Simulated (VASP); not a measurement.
Set up this calculation in VASP 6.6.1, as the native input.

```yaml
Task: single point
Functional: PBE
Potentials_or_basis: VASP PAW PBE potentials, release 64 (Be, Sb, Si)
Cutoff: 520 eV
k_mesh: 6 × 6 × 4
Occupations: fermi-dirac, width 0.02 eV
Spin: no spin polarisation
Dipole_correction: no
Further_INCAR_settings: ALGO = Normal; EDIFF = 1e-07; NBANDS = 16
```

The structure of BeSiSb2 lies in POSCAR:

```
BeSiSb2
1.0
    4.1438078166      0.0000000000      0.0000000000
    0.0000000000      4.1438078166      0.0000000000
    0.0000000000      0.0000000000      5.8016620284
Be Sb Si
1 2 1
Direct
    0.0000000000      0.0000000000      0.0000000000
    0.0000000000      0.5000000000      0.2237720205
    0.5000000000      0.0000000000      0.7762279795
    0.5000000000      0.5000000000      0.5000000000
```

The input as run:

INCAR

```
  PREC = Accurate
  ENCUT = 520
  EDIFF = 1E-7
  ISMEAR = -1
  SIGMA = 0.02
  LREAL = F
  LASPH = T
  NELM = 100
  ALGO = Normal
  ISIF = 2
  LWAVE = F
  LCHARG = T
  GGA = PE
  LELF = T
  LVHAR = T
  NBANDS = 16
```

KPOINTS

```
regular mesh
0
Gamma
  6 6 4
```

Potentials or basis: VASP PAW PBE potentials, release 64 (Be, Sb, Si).

The run is started by

```console
$ cat potpaw_PBE.64/Be/POTCAR potpaw_PBE.64/Sb/POTCAR potpaw_PBE.64/Si/POTCAR > POTCAR
$ mpirun -np 1 vasp_std > vasp.out
```

It gave:

- Pressure: 0.3 GPa
- Largest force: 0.021 eV/Å
- Band gap on the k mesh: zero (bands 8 and 9 overlap by 0.14 eV)

Caveat: semilocal functionals underestimate gaps, and a narrow one can read as zero; spin-orbit coupling is left out, which moves the levels of the heavy elements.

It took 36 s on 1 thread of Intel Xeon 8481C, with other jobs on the host, peak memory 0.24 GiB.
